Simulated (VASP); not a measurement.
# InSe (P-6m2) in VASP: single point with LDA

Aim: the single point of InSe with LDA.

All numbers are computed with VASP 6.6.1; they aren't measurements. Logs are shortened: lines on timing, memory, paths and dates and some standing lists are left out, and cuts for length are marked.

### Step 1. The cell of the first run

It takes space group P-6m2 (No. 187, hexagonal). The conventional cell has a = 4.047 Å, b = 4.047 Å, c = 18.052 Å, α = 90.00°, β = 90.00°, γ = 120.00°. In (site symmetry 3m) has 3 Se at 2.65 Å and 1 In at 2.79 Å within 3.5 Å. In (site symmetry 3m) has 3 Se at 2.65 Å and 1 In at 2.79 Å within 3.5 Å. Se (site symmetry 3m) has 3 In at 2.65 Å within 3.5 Å. Se (site symmetry 3m) has 3 In at 2.65 Å within 3.5 Å.

### Step 2. Single point, LDA

Contents of INCAR:

```
PREC = Accurate ; ENCUT = 500
EDIFF = 1E-6 ; ISMEAR = 0
SIGMA = 0.01 ; LREAL = False
LASPH = True ; NELM = 120
ALGO = Normal ; ISIF = 2
LWAVE = False ; LCHARG = False
NBANDS = 48 ; GGA_COMPAT = False
```

Contents of KPOINTS:

```
regular mesh
0
Gamma
  5 5 1
```

Contents of POSCAR:

```
InSe
1.0
    4.0473290000      0.0000000000      0.0000000000
   -2.0236650000      3.5050900000      0.0000000000
    0.0000000000      0.0000000000     18.0520650000
In Se
4 4
Direct
    0.0000000000      0.0000000000      0.5773940000
    0.0000000000      0.0000000000      0.4226060000
    0.3333330000      0.6666670000      0.9226100000
    0.3333330000      0.6666670000      0.0773900000
    0.6666670000      0.3333330000      0.8530000000
    0.6666670000      0.3333330000      0.1470000000
    0.3333330000      0.6666670000      0.6470160000
    0.3333330000      0.6666670000      0.3529840000
```

Potentials or basis: VASP PAW LDA potentials, release 64 (In_d, Se).

On the command line:

```bash
cat potpaw_LDA.64/In_d/POTCAR potpaw_LDA.64/Se/POTCAR > POTCAR
mpirun -np 1 vasp_std > vasp.out
```

OUTCAR:

```text
PREC = Accurate
   ENCUT = 500
   EDIFF = 1E-6
   ISMEAR = 0
   LREAL = False
   LASPH = True
   NELM = 120
   ISIF = 2

 ion  position               nearest neighbor table
   1  0.000  0.000  0.577-   7 2.65   7 2.65   7 2.65   2 2.79
   2  0.000  0.000  0.423-   8 2.65   8 2.65   8 2.65   1 2.79
   3  0.333  0.667  0.923-   5 2.65   5 2.65   5 2.65   4 2.79
   4  0.333  0.667  0.077-   6 2.65   6 2.65   6 2.65   3 2.79
   5  0.667  0.333  0.853-   3 2.65   3 2.65   3 2.65
   6  0.667  0.333  0.147-   4 2.65   4 2.65   4 2.65
   7  0.333  0.667  0.647-   1 2.65   1 2.65   1 2.65
   8  0.333  0.667  0.353-   2 2.65   2 2.65   2 2.65

  LATTYP: Found a hexagonal cell.
 ALAT       =     4.0473290000
 C/A-ratio  =     4.4602415568

  Lattice vectors:

 A1 = (   4.0473290000,   0.0000000000,   0.0000000000)
 A2 = (  -2.0236650000,   3.5050900000,   0.0000000000)
 A3 = (   0.0000000000,   0.0000000000,  18.0520650000)

Analysis of symmetry for initial positions (statically):
=====================================================================
 Subroutine PRICEL returns:
 Original cell was already a primitive cell.

 Routine SETGRP: Setting up the symmetry group for a
 hexagonal supercell.

 Subroutine GETGRP returns: Found 12 space group operations
 (whereof 12 operations were pure point group operations)
 out of a pool of 24 trial point group operations.

The static configuration has the point symmetry D_3h.

Analysis of symmetry for dynamics (positions and initial velocities):
=====================================================================
 Subroutine PRICEL returns:
 Original cell was already a primitive cell.

 Routine SETGRP: Setting up the symmetry group for a
 hexagonal supercell.

 Subroutine GETGRP returns: Found 12 space group operations
 (whereof 12 operations were pure point group operations)
 out of a pool of 24 trial point group operations.

The dynamic configuration has the point symmetry D_3h.

 Subroutine INISYM returns: Found 12 space group operations
 (whereof 12 operations are pure point group operations),
 and found     1 'primitive' translations

----------------------------------------------------------------------------------------

                                     Primitive cell

  volume of cell :     256.0912

  direct lattice vectors                    reciprocal lattice vectors
     4.047329000  0.000000000  0.000000000     0.247076529  0.142649725  0.000000000
    -2.023665000  3.505090000  0.000000000     0.000000000  0.285299379  0.000000000
     0.000000000  0.000000000 18.052065000     0.000000000  0.000000000  0.055395325

  length of vectors
     4.047329000  4.047329483 18.052065000     0.285299413  0.285299379  0.055395325

  position of ions in fractional coordinates (direct lattice)
     0.000000000  0.000000000  0.577394000
     0.000000000  0.000000000  0.422606000
     0.333333000  0.666667000  0.922610000
     0.333333000  0.666667000  0.077390000
     0.666667000  0.333333000  0.853000000
     0.666667000  0.333333000  0.147000000
     0.333333000  0.666667000  0.647016000
     0.333333000  0.666667000  0.352984000

  ion indices of the primitive-cell ions
   primitive index   ion index
                 1           1
                 2           2
                 3           3
                 4           4
                 5           5
                 6           6
                 7           7
                 8           8

----------------------------------------------------------------------------------------

 KPOINTS: regular mesh

Automatic generation of k-mesh.
 Grid dimensions read from file:
 generate k-points for:    5    5    1

 Generating k-lattice:

  Cartesian coordinates                     Fractional coordinates (reciprocal lattice)
     0.049415306  0.028529945  0.000000000     0.200000000  0.000000000  0.000000000
     0.000000000  0.057059876  0.000000000     0.000000000  0.200000000  0.000000000
     0.000000000  0.000000000  0.055395325     0.000000000  0.000000000  1.000000000

  Length of vectors
     0.057059883  0.057059876  0.055395325

  Shift w.r.t. Gamma in fractional coordinates (k-lattice)
     0.000000000  0.000000000  0.000000000

 Subroutine IBZKPT returns following result:
 ===========================================

 Found      5 irreducible k-points:

 Following reciprocal coordinates:
            Coordinates               Weight
  0.000000  0.000000  0.000000      1.000000
  0.200000  0.000000  0.000000      6.000000
  0.400000 -0.000000  0.000000      6.000000
  0.200000  0.200000  0.000000      6.000000
  0.400000  0.200000  0.000000      6.000000
   k-points           NKPTS =      5   k-points in BZ     NKDIM =      5   number of bands    NBANDS=     48
   number of dos      NEDOS =    301   number of ions     NIONS =      8
   total plane-waves  NPLWV = 126000
   dimension x,y,z NGX =    30 NGY =   30 NGZ =  140
   dimension x,y,z NGXF=    60 NGYF=   60 NGZF=  280
   ions per type =               4   4
   NGX,Y,Z   is equivalent  to a cutoff of  12.32, 12.32, 12.89 a.u.
   NGXF,Y,Z  is equivalent  to a cutoff of  24.65, 24.65, 25.79 a.u.
 SYSTEM =  unknown system
   PREC   = accura    normal or accurate (medium, high low for compatibility)
   ISTART =      0    job   : 0-new  1-cont  2-samecut
   ICHARG =      2    charge: 1-file 2-atom 10-const
   ISPIN  =      1    spin polarized calculation?
   LNONCOLLINEAR =      F non collinear calculations
   LSORBIT =      F    spin-orbit coupling
   LASPH  =      T    aspherical Exc in radial PAW
   ENCUT  =  500.0 eV  36.75 Ry    6.06 a.u.   7.38  7.38 32.91*2*pi/ulx,y,z
   NELM   =    120;   NELMIN=  2; NELMDL= -5     # of ELM steps
   EDIFF  = 0.1E-05   stopping-criterion for ELM
   LREAL  =      F    real-space projection
   EDIFFG = 0.1E-04   stopping-criterion for IOM
   NSW    =      0    number of steps for IOM
   IBRION =     -1    ionic relax: 0-MD 1-quasi-New 2-CG
   NFREE  =      0    steps in history (QN), initial steepest desc. (CG)
   ISIF   =      2    stress and relaxation
   ISYM   =      2    0-nonsym 1-usesym 2-fastsym
   POTIM  = 0.5000    time-step for ionic-motion
   TEBEG  =    0.0;   TEEND  =   0.0 temperature during run
   PSTRESS=    0.0 pullay stress
   NELECT =      76.0000    total number of electrons
   NUPDOWN=      -1.0000    fix difference up-down
   EMIN   =  10.00;   EMAX   =-10.00  energy-range for DOS
   EFERMI =   0.00;   METHOD = LEGACY
   ISMEAR =     0;   SIGMA  =   0.01  broadening in eV -4-tet -1-fermi 0-gaus
   EFERMI_NEDOS =   21; number of points for ismear=-14 and -15
   IALGO  =     38    algorithm
   IMIX   =      4    mixing-type and parameters
     AMIX     =   0.40;   BMIX     =  1.00
     AMIX_MAG =   1.60;   BMIX_MAG =  1.00
  volume/ion in A,a.u.               =      32.01       216.02
  Fermi-wavevector in a.u.,A,eV,Ry     =   1.091980  2.063542 16.223850  1.192419
  Thomas-Fermi vector in A             =   2.228236
   LORBIT       =      0    0 simple, 1 ext, 2 COOP (PROOUT), +10 PAW based schemes
   GGA     = CA    functional components
   LHFCALC =     F    Hartree Fock is set to
   AEXX    =    0.0000 exact exchange contribution
   IVDW    =     0    specifies the selected vdW correction
   LEPSILON=     F    determine dielectric tensor
   LRPA    =     F    only Hartree local field effects (RPA)
 non-spin polarized calculation
 Gauss-broadening in eV      SIGMA  =   0.01
  energy-cutoff  :      500.00
  volume of cell :      256.09
 maximum number of plane-waves:      6563
 NGX is ok and might be reduce to    30

 number of electron      76.0000018 magnetization

 Free energy of the ion-electron system (eV)
  ---------------------------------------------------
  ext. energy  EPLUGINS =         0.00000000
  ---------------------------------------------------
  free energy    TOTEN  =       -33.07507715 eV

  energy without entropy =      -33.07507715  energy(sigma->0) =      -33.07507715

 E-fermi :   2.9127     XC(G=0):  -8.7770

 val. band max:        2.8649225682   @ k =   0.0000   0.0000   0.0000
 cond. band min:       3.3736372348   @ k =   0.0000   0.0000   0.0000
 fundamental gap:      0.5087146666
 Fermi energy:         2.9126583744

 k-point     1 :       0.0000    0.0000    0.0000
  band No.  band energies     occupation
      1     -11.6317      2.00000
      2     -11.6257      2.00000
      3     -11.4396      2.00000
      4     -11.4396      2.00000
      5     -11.4337      2.00000
      6     -11.4336      2.00000
[... 40 lines left out ...]
     47       8.4804      0.00000
     48       8.4860      0.00000

 k-point     2 :       0.2000    0.0000    0.0000
  band No.  band energies     occupation
      1     -11.6426      2.00000
      2     -11.6366      2.00000
      3     -11.5381      2.00000
      4     -11.5317      2.00000
      5     -11.4895      2.00000
      6     -11.4826      2.00000
[... 40 lines left out ...]
     47       7.5324      0.00000
     48       7.5835      0.00000

 k-point     3 :       0.4000   -0.0000    0.0000
  band No.  band energies     occupation
      1     -11.7339      2.00000
      2     -11.7277      2.00000
      3     -11.6307      2.00000
      4     -11.6242      2.00000
      5     -11.5682      2.00000
      6     -11.5621      2.00000
[... 40 lines left out ...]
     47       7.5273      0.00000
     48       7.6940      0.00000

 k-point     4 :       0.2000    0.2000    0.0000
  band No.  band energies     occupation
      1     -11.7055      2.00000
      2     -11.6991      2.00000
      3     -11.6019      2.00000
      4     -11.5952      2.00000
      5     -11.5692      2.00000
      6     -11.5631      2.00000
[... 40 lines left out ...]
     47       7.6466      0.00000
     48       7.6743      0.00000

 k-point     5 :       0.4000    0.2000    0.0000
  band No.  band energies     occupation
      1     -11.7501      2.00000
      2     -11.7442      2.00000
      3     -11.6550      2.00000
      4     -11.6490      2.00000
      5     -11.5671      2.00000
      6     -11.5610      2.00000
[... 40 lines left out ...]
     47       7.7799      0.00000
     48       7.8602      0.00000

------------------------ aborting loop because EDIFF is reached ----------------------------------------

  FORCE on cell =-STRESS in cart. coord.  units (eV):
  Direction    XX          YY          ZZ          XY          YZ          ZX
  --------------------------------------------------------------------------------------
  -------------------------------------------------------------------------------------
  Total       -3.4863324     -3.4863329     -3.2309718      0.0000005      0.0000000      0.0000000
  in kB      -21.8114632    -21.8114666    -20.2138565      0.0000031      0.0000000      0.0000000
  external PRESSURE =     -21.2789287 kB  Pullay stress =       0.0000000 kB

 VOLUME and BASIS-vectors are now :
 -----------------------------------------------------------------------------
  energy-cutoff  :      500.00
  volume of cell :      256.09
      direct lattice vectors                 reciprocal lattice vectors
     4.047329000  0.000000000  0.000000000     0.247076529  0.142649725  0.000000000
    -2.023665000  3.505090000  0.000000000     0.000000000  0.285299379  0.000000000
     0.000000000  0.000000000 18.052065000     0.000000000  0.000000000  0.055395325

 POSITION                                       TOTAL-FORCE (eV/Angst)
 -----------------------------------------------------------------------------------
      0.00000      0.00000     10.42315         0.000000      0.000000     -0.033475
      0.00000      0.00000      7.62891         0.000000      0.000000      0.033475
     -0.00000      2.33673     16.65502        -0.000000      0.000000      0.034664
     -0.00000      2.33673      1.39705        -0.000000     -0.000000     -0.034664
      2.02367      1.16836     15.39841         0.000000      0.000000      0.128600
      2.02367      1.16836      2.65365         0.000000      0.000000     -0.128600
     -0.00000      2.33673     11.67997         0.000000      0.000000     -0.128257
     -0.00000      2.33673      6.37209         0.000000      0.000000      0.128257
 -----------------------------------------------------------------------------------
    total drift:                                0.001768     -0.001006      0.000000

  FREE ENERGIE OF THE ION-ELECTRON SYSTEM (eV)
  ---------------------------------------------------
  free  energy   TOTEN  =       -33.0750771499 eV

  energy  without entropy=      -33.0750771499  energy(sigma->0) =      -33.07507715
```

Run time: 57 s. Hardware: 1 thread of Intel Xeon 8481C, shared host; peak memory 0.29 GiB.

Results:

```yaml
Free_energy: -33.0751 eV
Pressure: -2.1 GPa
Largest_force: 0.129 eV/Å
Band_gap_on_the_k_mesh: 0.51 eV
```

Forces in eV/Å, atoms in the order of the input:
```
In   0.000  0.000 -0.033
In   0.000  0.000  0.033
In   0.000  0.000  0.035
In   0.000  0.000 -0.035
Se   0.000  0.000  0.129
Se   0.000  0.000 -0.129
Se   0.000  0.000 -0.128
Se   0.000  0.000  0.128
```

Levels at points of the mesh, in eV from the valence-band top:
| k point | band 36 | band 37 | band 38 | band 39 | band 40 | band 41 |
| --- | --- | --- | --- | --- | --- | --- |
| (0.00, 0.00, 0.00) | -0.94 | -0.94 | 0.00 | 0.51 | 1.36 | 2.06 |

Caveat: spin-orbit coupling is left out, which moves the levels of the heavy elements.
